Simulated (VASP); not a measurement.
The system is BeTeS4.

```
Be Te S
1.0
     0.00000    4.08684    4.08684
     4.08684    0.00000    4.08684
     4.08684    4.08684    0.00000
Be Te S
1 1 4
Direct
  0.00000 0.00000 0.00000
  0.25000 0.25000 0.25000
  0.12094 0.62635 0.62635
  0.62635 0.62635 0.62635
  0.62635 0.62635 0.12094
  0.62635 0.12094 0.62635
```

The cell was built from a structure type or drawn by symmetry, and may not be a known phase.

* Program: VASP 6.6.1
* Task: relaxation of cell and atoms
* Functional: PBE
* Potentials or basis: VASP PAW PBE potentials, release 64 (Be, Te, S)
* Cutoff: 600 eV
* k mesh: 3 × 3 × 3
* Occupations: gaussian, width 0.15 eV
* Spin: no spin polarisation

At the start: pressure -8.9 GPa; volume 22.75 Å³/atom.

**Question.** Where does the relaxation end?

**Answer.** Over 8 steps the energy falls by 174.7 meV/atom and the volume is 18.29 Å³/atom (-19.6 %); space group F-43m (No. 216, to 0.1 Å) before and after.

The path:
| step | energy change (eV) | largest force (eV/Å) | pressure (GPa) | volume (Å³) |
| --- | --- | --- | --- | --- |
| 1 | 0.0000 | 0.1357 | -8.91 | 136.52 |
| 2 | -0.9184 | 0.3506 | -2.19 | 113.00 |
| 3 | -0.9488 | 0.3991 | -0.10 | 109.11 |
| 4 | -0.9489 | 0.4058 | 0.20 | 108.61 |
| 5 | -0.9824 | 0.4066 | 0.27 | 108.29 |
| 6 | -1.0393 | 0.0362 | 1.14 | 107.33 |
| 7 | -1.0473 | 0.0965 | -0.57 | 110.51 |
| 8 | -1.0481 | 0.0737 | -0.18 | 109.72 |

Final structure:
```
CELL_PARAMETERS angstrom
0.00000 3.79977 3.79977
3.79977 0.00000 3.79977
3.79977 3.79977 0.00000
ATOMIC_POSITIONS crystal
Be 0.00000 0.00000 0.00000
Te 0.25000 0.25000 0.25000
S 0.14357 0.61881 0.61881
S 0.61881 0.61881 0.61881
S 0.61881 0.61881 0.14357
S 0.61881 0.14357 0.61881
```

Caveat: the k points lie up to 0.48 Å⁻¹ apart in the final cell, too coarse for converged energies and pressures of a metal; the volume moved by over 15 % at a fixed basis, so the end points are rough; the relaxation stopped at a loose force limit of 0.08 eV/Å, so its end isn't a converged minimum.

The PBE cell relaxation behind this (6 atoms in its input) took 86 s (wall time) on one MPI rank of Intel Xeon 6975P-C (Granite Rapids). The command was `mpirun -np 1 vasp_std > vasp.out`. The host was shared, so the time is rough.
